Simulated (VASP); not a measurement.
# Pt in VASP: single point with PBE

Aim: the single point of Pt with PBE.

Everything below comes from runs of VASP 6.6.1. Logs are shortened: lines on timing, memory, paths and dates and some standing lists are left out, and cuts for length are marked.

**1. The cell of the first run**

The cell holds a slab with vacuum, 36 atoms: a = 8.324 Å, b = 8.324 Å, c = 23.797 Å, α = 90.00°, β = 90.00°, γ = 60.00°.

**2. Single point, PBE**

The input, INCAR:

```
ALGO = Fast
DIPOL = 0.5 0.5 0.501
EDIFF = 1E-6
ENCUT = 520
GGA = PE
IDIPOL = 3
ISIF = 2
ISMEAR = 0
KPAR = 4
LASPH = T
LCHARG = F
LDIPOL = T
LREAL = Auto
LWAVE = F
NBANDS = 204
NELM = 100
PREC = Accurate
SIGMA = 0.1
```

The input, KPOINTS:

```
k-points
0
Gamma
  4 4 1
```

The input, POSCAR:

```
Pt
1.0
    8.3240610281      0.0000000000      0.0000000000
    4.1620305141      7.2088483130      0.0000000000
    0.0000000000      0.0000000000     23.7965673689
Pt
36
Direct
    0.0000000000      0.0000000000      0.3571943746
    0.3333333333      0.0000000000      0.3571943746
    0.6666666667      0.0000000000      0.3571943746
    0.0000000000      0.3333333333      0.3571943746
    0.3333333333      0.3333333333      0.3571943746
    0.6666666667      0.3333333333      0.3571943746
    0.0000000000      0.6666666667      0.3571943746
    0.3333333333      0.6666666667      0.3571943746
    0.6666666667      0.6666666667      0.3571943746
    0.1111111111      0.1111111111      0.4523981249
    0.4444444444      0.1111111111      0.4523981249
    0.7777777778      0.1111111111      0.4523981249
    0.1111111111      0.4444444444      0.4523981249
    0.4444444444      0.4444444444      0.4523981249
    0.7777777778      0.4444444444      0.4523981249
    0.1111111111      0.7777777778      0.4523981249
    0.4444444444      0.7777777778      0.4523981249
    0.7777777778      0.7777777778      0.4523981249
   -0.1111111111      0.2222222222      0.5490577200
    0.2222222222      0.2222222222      0.5490577200
    0.5555555556      0.2222222222      0.5490577200
   -0.1111111111      0.5555555556      0.5490577200
    0.2222222222      0.5555555556      0.5490577200
    0.5555555556      0.5555555556      0.5490577200
   -0.1111111111      0.8888888889      0.5490577200
    0.2222222222      0.8888888889      0.5490577200
    0.5555555556      0.8888888889      0.5490577200
    0.0000000000      0.0000000000      0.6469520665
    0.3333333333      0.0000000000      0.6469520665
    0.6666666667      0.0000000000      0.6469520665
    0.0000000000      0.3333333333      0.6469520665
    0.3333333333      0.3333333333      0.6469520665
    0.6666666667      0.3333333333      0.6469520665
    0.0000000000      0.6666666667      0.6469520665
    0.3333333333      0.6666666667      0.6469520665
    0.6666666667      0.6666666667      0.6469520665
```

Potentials or basis: VASP PAW PBE potentials, release 64 (Pt).

On the command line:

```bash
cat potpaw_PBE.64/Pt/POTCAR > POTCAR
mpirun -np 4 vasp_std > vasp.out
```

OUTCAR:

```text
EDIFF = 1E-6
   ENCUT = 520
   GGA = PE
   ISIF = 2
   ISMEAR = 0
   LASPH = T
   LREAL = Auto
   NELM = 100
   PREC = Accurate

 ion  position               nearest neighbor table
   1  0.000  0.000  0.357-   6 2.77   8 2.77   2 2.77   3 2.77   7 2.77   4 2.77  12 2.77  16 2.77
                            10 2.77
   2  0.333  0.000  0.357-   4 2.77   1 2.77   5 2.77   8 2.77   9 2.77   3 2.77  10 2.77  17 2.77
                            11 2.77
   3  0.667  0.000  0.357-   7 2.77   1 2.77   6 2.77   9 2.77   5 2.77   2 2.77  18 2.77  12 2.77
                            11 2.77
   4  0.000  0.333  0.357-   2 2.77   5 2.77   6 2.77   1 2.77   9 2.77   7 2.77  15 2.77  10 2.77
                            13 2.77
   5  0.333  0.333  0.357-   4 2.77   2 2.77   3 2.77   7 2.77   6 2.77   8 2.77  13 2.77  11 2.77
                            14 2.77
   6  0.667  0.333  0.357-   1 2.77   4 2.77   3 2.77   8 2.77   5 2.77   9 2.77  12 2.77  15 2.77
                            14 2.77
   7  0.000  0.667  0.357-   3 2.77   8 2.77   9 2.77   1 2.77   5 2.77   4 2.77  18 2.77  16 2.77
                            13 2.77
   8  0.333  0.667  0.357-   1 2.77   7 2.77   2 2.77   6 2.77   9 2.77   5 2.77  16 2.77  17 2.77
                            14 2.77
   9  0.667  0.667  0.357-   7 2.77   3 2.77   4 2.77   2 2.77   8 2.77   6 2.77  18 2.77  17 2.77
                            15 2.77
  10  0.111  0.111  0.452-  17 2.77  15 2.77  11 2.77  12 2.77  13 2.77  16 2.77   2 2.77   4 2.77
                             1 2.77  19 2.80  26 2.80  20 2.80
  11  0.444  0.111  0.452-  13 2.77  10 2.77  14 2.77  17 2.77  18 2.77  12 2.77   5 2.77   2 2.77
                             3 2.77  20 2.80  27 2.80  21 2.80
[... 55 lines left out ...]
  Lattice vectors:

 A1 = (  -4.1620305141,  -7.2088483130,   0.0000000000)
 A2 = (   8.3240610281,   0.0000000000,   0.0000000000)
 A3 = (   0.0000000000,   0.0000000000,  23.7965673689)

Analysis of symmetry for initial positions (statically):
=====================================================================
 Subroutine PRICEL returns following result:

  LATTYP: Found a hexagonal cell.
 ALAT       =     2.7746870091
 C/A-ratio  =     8.5763069099

  Lattice vectors:

 A1 = (  -1.3873435046,  -2.4029494374,   0.0000000000)
 A2 = (   2.7746870091,   0.0000000000,   0.0000000000)
 A3 = (   0.0000000000,   0.0000000000,  23.7965673689)

   9 primitive cells build up your supercell.

 Routine SETGRP: Setting up the symmetry group for a
 hexagonal supercell.

 Subroutine GETGRP returns: Found  6 space group operations
 (whereof  6 operations were pure point group operations)
 out of a pool of 24 trial point group operations.

The static configuration has the point symmetry C_3v.

Analysis of symmetry for dynamics (positions and initial velocities):
=====================================================================
 Subroutine PRICEL returns following result:

  LATTYP: Found a hexagonal cell.
 ALAT       =     2.7746870091
 C/A-ratio  =     8.5763069099

  Lattice vectors:

 A1 = (  -1.3873435046,  -2.4029494374,   0.0000000000)
 A2 = (   2.7746870091,   0.0000000000,   0.0000000000)
 A3 = (   0.0000000000,   0.0000000000,  23.7965673689)

   9 primitive cells build up your supercell.

 Routine SETGRP: Setting up the symmetry group for a
 hexagonal supercell.

 Subroutine GETGRP returns: Found  6 space group operations
 (whereof  6 operations were pure point group operations)
 out of a pool of 24 trial point group operations.

The dynamic configuration has the point symmetry C_3v.

 Subroutine INISYM returns: Found  6 space group operations
 (whereof  6 operations are pure point group operations),
 and found     9 'primitive' translations

----------------------------------------------------------------------------------------

                                     Primitive cell

  volume of cell :     158.6620

  direct lattice vectors                    reciprocal lattice vectors
    -1.387343505 -2.402949437  0.000000000     0.000000000 -0.416155240  0.000000000
     2.774687009  0.000000000  0.000000000     0.360401010 -0.208077620  0.000000000
     0.000000000  0.000000000 23.796567369     0.000000000  0.000000000  0.042022868

  length of vectors
     2.774687009  2.774687009 23.796567369     0.416155240  0.416155240  0.042022868

  position of ions in fractional coordinates (direct lattice)
     0.000000000  0.000000000  0.357194375
     0.666666667  0.333333333  0.452398125
     0.333333333  0.666666667  0.549057720
     0.000000000  0.000000000  0.646952066

  ion indices of the primitive-cell ions
   primitive index   ion index
                 1           1
                 2          10
                 3          25
                 4          28

----------------------------------------------------------------------------------------

 KPOINTS: k-points

Automatic generation of k-mesh.
 Grid dimensions read from file:
 generate k-points for:    4    4    1

 Generating k-lattice:

  Cartesian coordinates                     Fractional coordinates (reciprocal lattice)
     0.030033417 -0.017339802  0.000000000     0.250000000  0.000000000  0.000000000
     0.000000000  0.034679603  0.000000000     0.000000000  0.250000000  0.000000000
     0.000000000  0.000000000  0.042022868     0.000000000  0.000000000  1.000000000

  Length of vectors
     0.034679603  0.034679603  0.042022868

  Shift w.r.t. Gamma in fractional coordinates (k-lattice)
     0.000000000  0.000000000  0.000000000

 Subroutine IBZKPT returns following result:
 ===========================================

 Found      4 irreducible k-points:

 Following reciprocal coordinates:
            Coordinates               Weight
  0.000000  0.000000  0.000000      1.000000
  0.250000  0.000000  0.000000      6.000000
  0.500000  0.000000  0.000000      3.000000
  0.500000  0.250000  0.000000      6.000000
   k-points           NKPTS =      4   k-points in BZ     NKDIM =      4   number of bands    NBANDS=    204
   number of dos      NEDOS =    301   number of ions     NIONS =     36
   total plane-waves  NPLWV = 737280
   dimension x,y,z NGX =    64 NGY =   64 NGZ =  180
   dimension x,y,z NGXF=   128 NGYF=  128 NGZF=  360
   ions per type =              36
   NGX,Y,Z   is equivalent  to a cutoff of  12.78, 12.78, 12.58 a.u.
   NGXF,Y,Z  is equivalent  to a cutoff of  25.56, 25.56, 25.15 a.u.
 SYSTEM =  unknown system
   PREC   = accura    normal or accurate (medium, high low for compatibility)
   ISTART =      0    job   : 0-new  1-cont  2-samecut
   ICHARG =      2    charge: 1-file 2-atom 10-const
   ISPIN  =      1    spin polarized calculation?
   LNONCOLLINEAR =      F non collinear calculations
   LSORBIT =      F    spin-orbit coupling
   LASPH  =      T    aspherical Exc in radial PAW
   ENCUT  =  520.0 eV  38.22 Ry    6.18 a.u.  15.48 15.48 44.25*2*pi/ulx,y,z
   NELM   =    100;   NELMIN=  2; NELMDL= -5     # of ELM steps
   EDIFF  = 0.1E-05   stopping-criterion for ELM
   LREAL  =      T    real-space projection
   EDIFFG = 0.1E-04   stopping-criterion for IOM
   NSW    =      0    number of steps for IOM
   IBRION =     -1    ionic relax: 0-MD 1-quasi-New 2-CG
   NFREE  =      0    steps in history (QN), initial steepest desc. (CG)
   ISIF   =      2    stress and relaxation
   ISYM   =      2    0-nonsym 1-usesym 2-fastsym
   POTIM  = 0.5000    time-step for ionic-motion
   TEBEG  =    0.0;   TEEND  =   0.0 temperature during run
   PSTRESS=    0.0 pullay stress
   NELECT =     360.0000    total number of electrons
   NUPDOWN=      -1.0000    fix difference up-down
   EMIN   =  10.00;   EMAX   =-10.00  energy-range for DOS
   EFERMI =   0.00;   METHOD = LEGACY
   ISMEAR =     0;   SIGMA  =   0.10  broadening in eV -4-tet -1-fermi 0-gaus
   EFERMI_NEDOS =   21; number of points for ismear=-14 and -15
   IALGO  =     68    algorithm
   IMIX   =      4    mixing-type and parameters
     AMIX     =   0.40;   BMIX     =  1.00
     AMIX_MAG =   1.60;   BMIX_MAG =  1.00
  volume/ion in A,a.u.               =      39.67       267.68
  Fermi-wavevector in a.u.,A,eV,Ry     =   1.034198  1.954352 14.552332  1.069566
  Thomas-Fermi vector in A             =   2.168482
   LORBIT       =      0    0 simple, 1 ext, 2 COOP (PROOUT), +10 PAW based schemes
   GGA     = PE    functional components
   LHFCALC =     F    Hartree Fock is set to
   AEXX    =    0.0000 exact exchange contribution
   IVDW    =     0    specifies the selected vdW correction
   LEPSILON=     F    determine dielectric tensor
   LRPA    =     F    only Hartree local field effects (RPA)
 non-spin polarized calculation
 RMM-DIIS sequential band-by-band and
 Gauss-broadening in eV      SIGMA  =   0.10
  energy-cutoff  :      520.00
  volume of cell :     1427.96
 maximum number of plane-waves:     38501
 NGX is ok and might be reduce to    64

 dipolmoment           0.000000      0.000000     -0.013796 electrons x Angstroem

 number of electron     360.0000007 magnetization

 dipolmoment           0.000000      0.000000      0.009252 electrons x Angstroem

 Free energy of the ion-electron system (eV)
  ---------------------------------------------------
  ext. energy  EPLUGINS =         0.00000000
  ---------------------------------------------------
  free energy    TOTEN  =      -209.31366802 eV

  energy without entropy =     -209.04235238  energy(sigma->0) =     -209.17801020

 E-fermi :   0.6711     XC(G=0):  -5.9578

 val. band max:        0.6665079158   @ k =   0.0000   0.0000   0.0000
 cond. band min:       0.6766524171   @ k =   0.2500   0.0000   0.0000
 fundamental gap:      0.0101445013
 Fermi energy:         0.6711160241

 k-point     1 :       0.0000    0.0000    0.0000
  band No.  band energies     occupation
      1      -8.7944      2.00000
      2      -7.4999      2.00000
      3      -6.3959      2.00000
      4      -6.2861      2.00000
      5      -6.2424      2.00000
      6      -6.2424      2.00000
[... 769 lines left out ...]
    191       1.3841      0.00000
    192       1.5639      0.00000
 [bands above 192 left out]

------------------------ aborting loop because EDIFF is reached ----------------------------------------

 vacuum level on the upper side and lower side of the slab       (xc-potential included)        -0.259        -0.267

  FORCE on cell =-STRESS in cart. coord.  units (eV):
  Direction    XX          YY          ZZ          XY          YZ          ZX
  --------------------------------------------------------------------------------------
  -------------------------------------------------------------------------------------
  Total      -20.2075882    -20.2075882      6.9942390     -0.0000000      0.0000000     -0.0000000
  in kB      -22.6730323    -22.6730323      7.8475771     -0.0000000      0.0000000     -0.0000000
  external PRESSURE =     -12.4994959 kB  Pullay stress =       0.0000000 kB

 VOLUME and BASIS-vectors are now :
 -----------------------------------------------------------------------------
  energy-cutoff  :      520.00
  volume of cell :     1427.96
      direct lattice vectors                 reciprocal lattice vectors
     8.324061028  0.000000000  0.000000000     0.120133670 -0.069359207  0.000000000
     4.162030514  7.208848313  0.000000000     0.000000000  0.138718413  0.000000000
     0.000000000  0.000000000 23.796567369     0.000000000  0.000000000  0.042022868

 POSITION                                       TOTAL-FORCE (eV/Angst)
 -----------------------------------------------------------------------------------
      0.00000      0.00000      8.50000        -0.000000      0.000000     -0.404599
      2.77469      0.00000      8.50000        -0.000000      0.000000     -0.404599
      5.54937      0.00000      8.50000         0.000000      0.000000     -0.404599
      1.38734      2.40295      8.50000        -0.000000      0.000000     -0.404599
      4.16203      2.40295      8.50000        -0.000000      0.000000     -0.404599
      6.93672      2.40295      8.50000        -0.000000      0.000000     -0.404599
[... 28 lines left out ...]
      5.54937      4.80590     15.39524         0.000000     -0.000000     -0.017214
      8.32406      4.80590     15.39524        -0.000000     -0.000000     -0.017214
 -----------------------------------------------------------------------------------
    total drift:                                0.000000      0.000000      0.022697

  FREE ENERGIE OF THE ION-ELECTRON SYSTEM (eV)
  ---------------------------------------------------
  free  energy   TOTEN  =      -209.3136680229 eV

  energy  without entropy=     -209.0423523849  energy(sigma->0) =     -209.17801020

 vacuum level on the upper side and lower side of the slab         6.152         6.136
```

Run time: 35 min. Hardware: 4 MPI ranks of Oxide Virtual Turin-like, shared host; peak memory 1.9 GiB.

Results:

```
Free energy            : -209.3137 eV
Largest force          : 0.420 eV/Å
Band gap on the k mesh : zero (bands 180 and 181 overlap by 0.45 eV)
```

Forces in eV/Å, atoms in the order of the input:
```
Pt   0.000  0.000 -0.405
Pt   0.000  0.000 -0.405
Pt   0.000  0.000 -0.405
Pt   0.000  0.000 -0.405
Pt   0.000  0.000 -0.405
Pt   0.000  0.000 -0.405
Pt   0.000  0.000 -0.405
Pt   0.000  0.000 -0.405
Pt   0.000  0.000 -0.405
Pt   0.000  0.000  0.420
Pt   0.000  0.000  0.420
Pt   0.000  0.000  0.420
Pt   0.000  0.000  0.420
Pt   0.000  0.000  0.420
Pt   0.000  0.000  0.420
Pt   0.000  0.000  0.420
Pt   0.000  0.000  0.420
Pt   0.000  0.000  0.420
Pt   0.000  0.000  0.002
Pt   0.000  0.000  0.002
Pt   0.000  0.000  0.002
Pt   0.000  0.000  0.002
Pt   0.000  0.000  0.002
Pt   0.000  0.000  0.002
Pt   0.000  0.000  0.002
Pt   0.000  0.000  0.002
Pt   0.000  0.000  0.002
Pt   0.000  0.000 -0.017
Pt   0.000  0.000 -0.017
Pt   0.000  0.000 -0.017
Pt   0.000  0.000 -0.017
Pt   0.000  0.000 -0.017
Pt   0.000  0.000 -0.017
Pt   0.000  0.000 -0.017
Pt   0.000  0.000 -0.017
Pt   0.000  0.000 -0.017
```

Caveat: spin-orbit coupling is left out, which moves the levels of the heavy elements.
